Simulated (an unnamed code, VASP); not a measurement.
## ZnSe in VASP and in the unnamed code

```xyz
2
Lattice="0.0000 2.6678 2.6678 2.6678 0.0000 2.6678 2.6678 2.6678 0.0000" Properties=species:S:1:pos:R:3 pbc="T T T"
Zn    0.0000    0.0000    0.0000
Se    1.3339    1.3339    1.3339
```

Change from the starting cell: volume scaled by 0.88, crystal datasets.

Alike in both runs: task single point; functional LDA; k mesh 11 × 11 × 11; occupations fermi-dirac, width 0.08 eV; no spin polarisation.

```csv
,VASP,unnamed code
version,VASP 6.6.1,unnamed code
potentials or method,"VASP PAW LDA potentials, release 64 (Zn, Se), cutoff 500 eV","all-electron PAW with datasets made for the crystal, scalar-relativistic"
```

|  | VASP | unnamed code | unnamed code less VASP |
| --- | --- | --- | --- |
| pressure (GPa) | 12.8 | 12.3 | -0.59 |

LDA's correlation is that of Perdew and Zunger in VASP and of Perdew and Wang (1992) in the unnamed code. The unnamed code ran all-electron here, and VASP with PAW potentials.

Cost of the runs:

|  | VASP | unnamed code |
| --- | --- | --- |
| wall time | not given | 13 s |
| run on | 1 core | 1 thread |
| processor | Intel Xeon 8259CL | Arm Neoverse V2 |
| launch command | `mpirun -np 1 vasp_std > vasp.out` | `dft run input.yaml --threads 1 --pin off --max-ram 2048MiB --backend cpu --events-out ev --progress --plain --runs-dir out` |

Each run was timed once on a shared host, so it is rough. A time includes anything else that the run computed. The unnamed code was a development build. These times show the scale of the cost.
